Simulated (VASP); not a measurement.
## CdF2: single point with PBE0

The system is CdF2.

```xyz
3
Lattice="3.8099 0.0000 0.0000 1.9049 3.2995 0.0000 1.9049 1.0998 3.1108" Properties=species:S:1:pos:R:3 pbc="T T T"
Cd    0.0000    0.0000    0.0000
F     1.9049    1.0998    0.7777
F     5.7148    3.2995    2.3331
```

```
Program             : VASP 6.6.1
Task                : single point
Functional          : PBE0
Potentials or basis : VASP PAW PBE potentials, release 64 (Cd, F)
Cutoff              : 520 eV
k mesh              : 4 × 4 × 4
Occupations         : gaussian, width 0.01 eV
Spin                : no spin polarisation
```

```
Pressure               : 2.3 GPa
Band gap on the k mesh : 5.93 eV (least direct gap 6.51 eV)
```

Levels at points of the mesh, in eV from the valence-band top:
| k point | band 10 | band 11 | band 12 | band 13 | band 14 | band 15 | band 16 | band 17 |
| --- | --- | --- | --- | --- | --- | --- | --- | --- |
| (0.00, 0.00, 0.00) | -1.01 | -0.58 | -0.58 | -0.58 | 5.93 | 15.76 | 15.76 | 15.76 |
| (0.50, 0.00, 0.00) | -1.94 | -1.94 | -0.45 | -0.45 | 10.30 | 12.03 | 17.79 | 17.79 |
| (0.50, 0.50, 0.00) | -3.13 | -0.53 | -0.09 | -0.09 | 11.23 | 12.66 | 14.66 | 17.60 |

It took 21 min on 1 thread of Intel(R) Xeon(R) Processor (Emerald Rapids), with other jobs on the host, peak memory 0.18 GiB.

Caveat: the k points lie up to 0.50 Å⁻¹ apart; the PAW data sets were made with another functional, which shifts forces and pressure a little. A k mesh can miss the band edges.
